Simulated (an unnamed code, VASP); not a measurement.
# One calculation of Si3N, two programs

The input INCAR:

```
  PREC = Accurate
  ENCUT = 520
  EDIFF = 1E-7
  ISMEAR = 0
  SIGMA = 0.05
  LREAL = F
  LASPH = T
  NELM = 60
  ALGO = Normal
  ISIF = 2
  LWAVE = F
  LCHARG = F
  LDIPOL = T
  IDIPOL = 3
  DIPOL = 0.5 0.5 0.367
  GGA = PE
  IVDW = 12
  NBANDS = 27
```

File KPOINTS:

```
Automatic mesh
0
Gamma
  9 9 1
```

Contents of POSCAR:

```
Si3N
1.0
    3.8155170197      0.0000000000      0.0000000000
   -1.9077585099      3.3043346676      0.0000000000
    0.0000000000      0.0000000000     25.7913833664
Si N
6 2
Direct
    0.6666666667      0.3333333333      0.1550905565
    0.3333333333      0.6666666667      0.1859793801
    0.3333333333      0.6666666667      0.2774751471
    0.6666666667      0.3333333333      0.3070263804
    0.6666666667      0.3333333333      0.3997350368
    0.3333333333      0.6666666667      0.4261649408
    1.0000000000      1.0000000000      0.5696237056
    1.0000000000      1.0000000000      0.6122736087
```

Input for the unnamed code:

```yaml
crystal:
  lattice:
    - [3.8155170197, 0.0, 0.0]
    - [-1.9077585099, 3.3043346676, 0.0]
    - [0.0, 0.0, 25.7913833664]
  atoms:
    - { symbol: Si, position: [0.6666666667, 0.3333333333, 0.1550905565] }
    - { symbol: Si, position: [0.3333333333, 0.6666666667, 0.1859793801] }
    - { symbol: Si, position: [0.3333333333, 0.6666666667, 0.2774751471] }
    - { symbol: Si, position: [0.6666666667, 0.3333333333, 0.3070263804] }
    - { symbol: Si, position: [0.6666666667, 0.3333333333, 0.3997350368] }
    - { symbol: Si, position: [0.3333333333, 0.6666666667, 0.4261649408] }
    - { symbol: "N", position: [1.0, 1.0, 0.5696237056] }
    - { symbol: "N", position: [1.0, 1.0, 0.6122736087] }
basis:
  ecutwfc: 420
kpoints:
  mp_grid: { grid: [9, 9, 1] }
hamiltonian:
  xc: pbe
  pseudopotentials: { kind: paw, paw: { folder: soft_1 } }
  dispersion: d3bj
scf:
  occupations: { method: gaussian, width: 0.05 }
output:
  forces: true
  eigenvalues: true
efield:
  axis: 3
  dipole_correction: true
  ramp_width: 0.04
```

Alike in both runs: task single point; functional PBE; dispersion D3(BJ); k mesh 9 × 9 × 1; occupations gaussian, width 0.05 eV; no spin polarisation.

|  | VASP | unnamed code |
| --- | --- | --- |
| version | VASP 6.6.1 | unnamed code |
| potentials or method | VASP PAW PBE potentials, release 64 (Si, N) | scalar-relativistic, plane waves, PAW |
| plane-wave cutoff (eV) | 520 | 420 |
| valence electrons in the cell | 34 | 34 |

|  | VASP | unnamed code | unnamed code less VASP |
| --- | --- | --- | --- |
| gap on the k mesh at the Fermi level (eV) | none | none | - |
| rms of the force components (eV/Å) | 0.644 | 0.190 | -0.4533 |

Atom by atom the forces differ by 0.520 eV/Å (rms over components). A gap of «none» marks a metal or a gap that the smearing closes. One of these differences is far larger than is usual between the two programs; its cause wasn't traced.

Noted on VASP's run: the standard files for N, O and F lose accuracy on very short bonds.

How long it took:

- unnamed code: 11 s of wall time on 1 thread of an Arm Neoverse V2, started by `dft run input.yaml --threads 1 --pin off --max-ram 3072MiB --backend cpu --events-out ev --progress --plain --runs-dir out`.

Each run was timed once on a shared host, so it is rough. A run may also have computed things that aren't shown. The unnamed code was a development build.
